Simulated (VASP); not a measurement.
# Si8O17 (a cell with a defect) in VASP: single point with PBE

Aim: the single point of Si8O17 (a cell with a defect) with PBE.

All numbers are computed with VASP 6.6.1; they aren't measurements. Logs are shortened: lines on timing, memory, paths and dates and some standing lists are left out, and cuts for length are marked.

## (1) The cell of the first run

The cell holds a defect, 25 atoms: a = 8.726 Å, b = 8.726 Å, c = 7.186 Å, α = 65.69°, β = 65.69°, γ = 48.63°.

## (2) Single point, PBE

Input file INCAR:

```
SYSTEM = Si8O17
PREC     = Accurate       ! precision mode
ENCUT    = 1000           ! plane-wave cutoff, eV
EDIFF    = 1E-6           ! SCF threshold, eV
ISMEAR   = -1             ! smearing method
SIGMA    = 0.01           ! smearing width, eV
LREAL    = Auto         
LASPH    = .TRUE.         ! aspherical terms in the spheres
NELM     = 120            ! most SCF steps
ALGO     = Normal         ! electronic algorithm
ISIF     = 2              ! what is computed and relaxed
LWAVE    = .FALSE.        ! write WAVECAR
LCHARG   = .FALSE.        ! write CHGCAR
GGA      = PE             ! functional
NBANDS   = 85             ! bands
GGA_COMPAT= .FALSE.
```

Input file KPOINTS:

```
regular mesh
0
G
  1 1 1
  0 0 0
```

Input file POSCAR:

```
Si8O17
1.0
    0.0000000000      5.0813926900      7.0944098900
    5.0813926900      0.0000000000      7.0944098900
    5.0813926900      5.0813926900      0.0000000000
Si O
8 17
Direct
    0.2208821528      0.2689295861      0.4622167193
    0.7715614233      0.7574806038      0.9423296273
    0.0906016802      0.6815088235      0.1139507489
    0.5348536367      0.2013165978      0.6459710785
    0.4463474813      0.8255314415      0.3738985923
    0.9117568559      0.3419672670      0.8700799889
    0.0453231465     -0.0120618282      0.2653933259
    0.5014578143      0.5079976082      0.8049582022
    0.0268338224      0.2806615576      0.6415669749
    0.6321215989      0.7477073252      0.1735043198
    0.4750784716      0.3470654337      0.7853976998
    0.9877153865      0.8491023237      0.2531202568
    0.3328643604      0.2931049251      0.5708466155
    0.9429600573      0.7684504943      0.9609496837
    0.2628286323      0.8394816556      0.3427930278
    0.6923253616      0.3780860613      0.9210781247
    0.0467973699      0.1493653012      0.0456939348
    0.5319918951      0.6507271475      0.5810284837
    0.3721712847      0.0488596667      0.3868165527
    0.8806864054      0.5503693336      0.8617722632
    0.2987031207      0.6600551789      0.9602873785
    0.6790192908      0.2304804450      0.4134483297
    0.1399530762      0.4595210312      0.2625031675
    0.6351760859      0.9626631691      0.7748160905
   -0.1141219074      0.1144835588      0.4618452902
```

Potentials or basis: VASP PAW PBE potentials, release 64 (Si, O_h).

On the command line:

```sh
cat potpaw_PBE.64/Si/POTCAR potpaw_PBE.64/O_h/POTCAR > POTCAR
mpirun -np 1 vasp_gam > vasp.out
```

OUTCAR:

```text
SYSTEM = Si8O17
   PREC = Accurate
   ENCUT = 1000
   EDIFF = 1E-6
   ISMEAR = -1
   LREAL = Auto
   LASPH = .TRUE.
   NELM = 120
   ISIF = 2
   GGA = PE

 ion  position               nearest neighbor table
   1  0.221  0.269  0.462-   9 1.62  19 1.63  23 1.63  13 1.63   6 3.00   4 3.13
   2  0.772  0.757  0.942-  10 1.61  14 1.62  20 1.63  24 1.63   3 3.07
   3  0.091  0.682  0.114-  21 1.62  14 1.62  23 1.63  12 1.64   8 3.02   7 3.02   2 3.07
   4  0.535  0.201  0.646-  13 1.61  24 1.62  11 1.62  22 1.67   8 3.12   1 3.13
   5  0.446  0.826  0.374-  10 1.61  18 1.62  15 1.63  19 1.63   7 3.11   8 3.15
   6  0.912  0.342  0.870-  16 1.62   9 1.63  20 1.63  17 1.63   1 3.00   8 3.02   7 3.12
   7  0.045  0.988  0.265-  15 1.62  17 1.63  12 1.63  25 1.67   3 3.02   5 3.11   6 3.12
   8  0.501  0.508  0.805-  16 1.62  21 1.62  18 1.63  11 1.63   6 3.02   3 3.02   4 3.12   5 3.15

   9  0.027  0.281  0.642-   1 1.62   6 1.63
  10  0.632  0.748  0.174-   5 1.61   2 1.61
  11  0.475  0.347  0.785-   4 1.62   8 1.63
  12  0.988  0.849  0.253-   7 1.63   3 1.64
  13  0.333  0.293  0.571-   4 1.61   1 1.63
  14  0.943  0.768  0.961-   2 1.62   3 1.62
[... 9 lines left out ...]
  24  0.635  0.963  0.775-   4 1.62   2 1.63
  25  0.886  0.114  0.462-  22 1.49   7 1.67

  LATTYP: Found a body centered tetragonal cell.
 ALAT       =     7.1861744579
 C/A-ratio  =     1.9744608015

  Lattice vectors:

 A1 = (  -5.0813926900,   0.0000000000,   7.0944098900)
 A2 = (   5.0813926900,   0.0000000000,   7.0944098900)
 A3 = (   0.0000000000,   5.0813926900,  -7.0944098900)

Analysis of symmetry for initial positions (statically):
=====================================================================
 Subroutine PRICEL returns:
 Original cell was already a primitive cell.

 Routine SETGRP: Setting up the symmetry group for a
 body centered tetragonal supercell.

 Subroutine GETGRP returns: Found  1 space group operations
 (whereof  1 operations were pure point group operations)
 out of a pool of 16 trial point group operations.

The static configuration has the point symmetry C_1 .

Analysis of symmetry for dynamics (positions and initial velocities):
=====================================================================
 Subroutine PRICEL returns:
 Original cell was already a primitive cell.

 Routine SETGRP: Setting up the symmetry group for a
 body centered tetragonal supercell.

 Subroutine GETGRP returns: Found  1 space group operations
 (whereof  1 operations were pure point group operations)
 out of a pool of 16 trial point group operations.

The dynamic configuration has the point symmetry C_1 .

 Subroutine INISYM returns: Found  1 space group operations
 (whereof  1 operations are pure point group operations),
 and found     1 'primitive' translations

----------------------------------------------------------------------------------------

                                     Primitive cell

  volume of cell :     366.3632

  direct lattice vectors                    reciprocal lattice vectors
     0.000000000  5.081392690  7.094409890    -0.098398221  0.098398221  0.070478025
     5.081392690  0.000000000  7.094409890     0.098398221 -0.098398221  0.070478025
     5.081392690  5.081392690  0.000000000     0.098398221  0.098398221 -0.070478025

  length of vectors
     8.726465685  8.726465685  7.186174458     0.155985806  0.155985806  0.155985806

  position of ions in fractional coordinates (direct lattice)
     0.220882153  0.268929586  0.462216719
     0.771561423  0.757480604  0.942329627
     0.090601680  0.681508824  0.113950749
     0.534853637  0.201316598  0.645971078
     0.446347481  0.825531441  0.373898592
     0.911756856  0.341967267  0.870079989
[... 17 lines left out ...]
     0.635176086  0.962663169  0.774816091
     0.885878093  0.114483559  0.461845290

  ion indices of the primitive-cell ions
   primitive index   ion index
                 1           1
                 2           2
                 3           3
                 4           4
                 5           5
                 6           6
[... 17 lines left out ...]
                24          24
                25          25

----------------------------------------------------------------------------------------

 KPOINTS: regular mesh

Automatic generation of k-mesh.
 Grid dimensions read from file:
 generate k-points for:    1    1    1

 Generating k-lattice:

  Cartesian coordinates                     Fractional coordinates (reciprocal lattice)
    -0.098398221  0.098398221  0.070478025     1.000000000  0.000000000  0.000000000
     0.098398221 -0.098398221  0.070478025     0.000000000  1.000000000  0.000000000
     0.098398221  0.098398221 -0.070478025    -0.000000000 -0.000000000  1.000000000

  Length of vectors
     0.155985806  0.155985806  0.155985806

  Shift w.r.t. Gamma in fractional coordinates (k-lattice)
     0.000000000  0.000000000  0.000000000

 Subroutine IBZKPT returns following result:
 ===========================================

 Found      1 irreducible k-points:

 Following reciprocal coordinates:
            Coordinates               Weight
  0.000000  0.000000  0.000000      1.000000
   k-points           NKPTS =      1   k-points in BZ     NKDIM =      1   number of bands    NBANDS=     85
   number of dos      NEDOS =    301   number of ions     NIONS =     25
   total plane-waves  NPLWV = 648000
   dimension x,y,z NGX =    90 NGY =   90 NGZ =   80
   dimension x,y,z NGXF=   180 NGYF=  180 NGZF=  160
   ions per type =               8  17
   NGX,Y,Z   is equivalent  to a cutoff of  17.15, 17.15, 18.51 a.u.
   NGXF,Y,Z  is equivalent  to a cutoff of  34.29, 34.29, 37.01 a.u.
 SYSTEM =  Si8O17
   PREC   = accura    normal or accurate (medium, high low for compatibility)
   ISTART =      0    job   : 0-new  1-cont  2-samecut
   ICHARG =      2    charge: 1-file 2-atom 10-const
   ISPIN  =      1    spin polarized calculation?
   LNONCOLLINEAR =      F non collinear calculations
   LSORBIT =      F    spin-orbit coupling
   LASPH  =      T    aspherical Exc in radial PAW
   ENCUT  = 1000.0 eV  73.50 Ry    8.57 a.u.  22.50 22.50 18.53*2*pi/ulx,y,z
   NELM   =    120;   NELMIN=  2; NELMDL= -5     # of ELM steps
   EDIFF  = 0.1E-05   stopping-criterion for ELM
   LREAL  =      T    real-space projection
   EDIFFG = 0.1E-04   stopping-criterion for IOM
   NSW    =      0    number of steps for IOM
   IBRION =     -1    ionic relax: 0-MD 1-quasi-New 2-CG
   NFREE  =      0    steps in history (QN), initial steepest desc. (CG)
   ISIF   =      2    stress and relaxation
   ISYM   =      2    0-nonsym 1-usesym 2-fastsym
   POTIM  = 0.5000    time-step for ionic-motion
   TEBEG  =    0.0;   TEEND  =   0.0 temperature during run
   PSTRESS=    0.0 pullay stress
   NELECT =     134.0000    total number of electrons
   NUPDOWN=      -1.0000    fix difference up-down
   EMIN   =  10.00;   EMAX   =-10.00  energy-range for DOS
   EFERMI =   0.00;   METHOD = LEGACY
   ISMEAR =    -1;   SIGMA  =   0.01  broadening in eV -4-tet -1-fermi 0-gaus
   EFERMI_NEDOS =   21; number of points for ismear=-14 and -15
   IALGO  =     38    algorithm
   IMIX   =      4    mixing-type and parameters
     AMIX     =   0.40;   BMIX     =  1.00
     AMIX_MAG =   1.60;   BMIX_MAG =  1.00
  volume/ion in A,a.u.               =      14.65        98.89
  Fermi-wavevector in a.u.,A,eV,Ry     =   1.170772  2.212439 18.649617  1.370708
  Thomas-Fermi vector in A             =   2.307226
   LORBIT       =      0    0 simple, 1 ext, 2 COOP (PROOUT), +10 PAW based schemes
   GGA     = PE    functional components
   LHFCALC =     F    Hartree Fock is set to
   AEXX    =    0.0000 exact exchange contribution
   IVDW    =     0    specifies the selected vdW correction
   LEPSILON=     F    determine dielectric tensor
   LRPA    =     F    only Hartree local field effects (RPA)
 non-spin polarized calculation
  energy-cutoff  :     1000.00
  volume of cell :      366.36
 maximum number of plane-waves:     13179
 NGX is ok and might be reduce to    90

 number of electron     134.0000002 magnetization

 Free energy of the ion-electron system (eV)
  ---------------------------------------------------
  ext. energy  EPLUGINS =         0.00000000
  ---------------------------------------------------
  free energy    TOTEN  =      -193.28024328 eV

  energy without entropy =     -193.28024328  energy(sigma->0) =     -193.28024328

 E-fermi :   1.1532     XC(G=0):  -8.3076

 val. band max:        0.9072506778   @ k =   0.0000   0.0000   0.0000
 cond. band min:       5.5266502265   @ k =   0.0000   0.0000   0.0000
 fundamental gap:      4.6193995487
 Fermi energy:         1.1532416258

 k-point     1 :       0.0000    0.0000    0.0000
  band No.  band energies     occupation
      1     -20.3557      2.00000
      2     -19.0073      2.00000
      3     -18.3451      2.00000
      4     -18.2651      2.00000
      5     -18.2476      2.00000
      6     -18.2145      2.00000
[... 71 lines left out ...]
     78       9.6669      0.00000
     79       9.7643      0.00000
 [bands above 79 left out]

------------------------ aborting loop because EDIFF is reached ----------------------------------------

  FORCE on cell =-STRESS in cart. coord.  units (eV):
  Direction    XX          YY          ZZ          XY          YZ          ZX
  --------------------------------------------------------------------------------------
  -------------------------------------------------------------------------------------
  Total        2.8497432      0.8024132      3.1240499     -2.5482219      5.0286365     -6.2151227
  in kB       12.4624814      3.5091088     13.6620779    -11.1438700     21.9912055    -27.1799405
  external PRESSURE =       9.8778894 kB  Pullay stress =       0.0000000 kB

 VOLUME and BASIS-vectors are now :
 -----------------------------------------------------------------------------
  energy-cutoff  :     1000.00
  volume of cell :      366.36
      direct lattice vectors                 reciprocal lattice vectors
     0.000000000  5.081392690  7.094409890    -0.098398221  0.098398221  0.070478025
     5.081392690  0.000000000  7.094409890     0.098398221 -0.098398221  0.070478025
     5.081392690  5.081392690  0.000000000     0.098398221  0.098398221 -0.070478025

 POSITION                                       TOTAL-FORCE (eV/Angst)
 -----------------------------------------------------------------------------------
      3.71524      3.47109      3.47493        -0.002350      0.003725     -0.000870
      8.63740      8.70895     10.84765        -0.001969     -0.013402      0.003333
      4.04204      1.03941      5.47767        -0.002710     -0.006313     -0.009906
      4.30540      6.00023      5.22269         0.015073     -0.008752     -0.026885
      6.09478      4.16799      9.02323         0.001945      0.001805     -0.000245
      6.15889      9.05421      8.89443        -0.009150      0.000115      0.008964
[... 17 lines left out ...]
      8.82881      7.16472     11.33573        -0.003396      0.008486      0.002557
      2.92855      6.84831      7.09698        -0.022261      0.034555      0.030788
 -----------------------------------------------------------------------------------
    total drift:                               -0.000293      0.000906     -0.020643

  FREE ENERGIE OF THE ION-ELECTRON SYSTEM (eV)
  ---------------------------------------------------
  free  energy   TOTEN  =      -193.2802432807 eV

  energy  without entropy=     -193.2802432807  energy(sigma->0) =     -193.28024328
```

It took 5.4 min on 1 thread of Intel Xeon Platinum 8259CL at 2.50GHz (Skylake/Cascade Lake), shared host; peak memory 1 GiB.

What came out:

| Property | Result |
| --- | --- |
| Free energy | -193.2802 eV |
| Pressure | 1.0 GPa |
| Largest force | 0.051 eV/Å |

Forces on the atoms (eV/Å):
```
Si  -0.002  0.004 -0.001
Si  -0.002 -0.013  0.003
Si  -0.003 -0.006 -0.010
Si   0.015 -0.009 -0.027
Si   0.002  0.002  0.000
Si  -0.009  0.000  0.009
Si   0.002  0.017  0.007
Si   0.003 -0.002  0.005
O    0.002  0.001  0.000
O    0.004 -0.001  0.000
O   -0.001  0.000  0.003
O    0.001  0.000 -0.002
O   -0.002 -0.005 -0.006
O    0.003  0.003  0.003
O   -0.005  0.002  0.003
O    0.000  0.005  0.001
O    0.001  0.000  0.002
O   -0.002 -0.003  0.001
O   -0.001  0.000 -0.002
O   -0.001  0.002 -0.003
O   -0.002  0.001 -0.001
O    0.019 -0.040 -0.019
O    0.003  0.001  0.001
O   -0.003  0.008  0.003
O   -0.022  0.035  0.031
```

Stress tensor (GPa, compression positive):
```
 1.25 -1.11 -2.72
-1.11  0.35  2.20
-2.72  2.20  1.37
```

Caveat: the k points lie up to 0.98 Å⁻¹ apart, too coarse for converged energies, forces and pressures.
